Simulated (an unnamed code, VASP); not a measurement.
# Two plane-wave programs on RbBr

```
Rb Br
1.0
     4.12425    0.00000    0.00000
     0.00000    4.12425    0.00000
     0.00000    0.00000    4.12425
Rb Br
1 1
Direct
  0.00000 0.00000 0.00000
  0.50000 0.50000 0.50000
```

Alike in both runs: task single point; functional PBE; k mesh 4 × 4 × 4; occupations methfessel-paxton of order 1, width 0.5 eV; no spin polarisation.

|  | VASP | unnamed code |
| --- | --- | --- |
| version | VASP 6.6.1 | unnamed code |
| potentials or method | VASP PAW PBE potentials, release 64 (Rb_sv, Br) | plane waves |
| plane-wave cutoff (eV) | 520 | 420 |
| valence electrons in the cell | 16 | 16 |

```tsv
	VASP	unnamed code	unnamed code less VASP
pressure (GPa)	0.8	0.8	+0.02
```

Run times:

|  | VASP | unnamed code |
| --- | --- | --- |
| wall time | not given | 0.52 s |
| run on | 1 core | 4 threads |
| processor | Intel Xeon 6975P-C (Granite Rapids) | Arm Neoverse N1 |
| launch command | `mpirun -np 1 vasp_std > vasp.out` | `dft run input.yaml --threads 4 --pin off --max-ram 4608MiB --backend cpu --events-out ev --progress --plain --runs-dir out` |

Each time is that of a single run on a host shared with other jobs, which can slow it. A run may also have computed things that aren't shown. The unnamed code was a development build. These times show the scale of the cost.
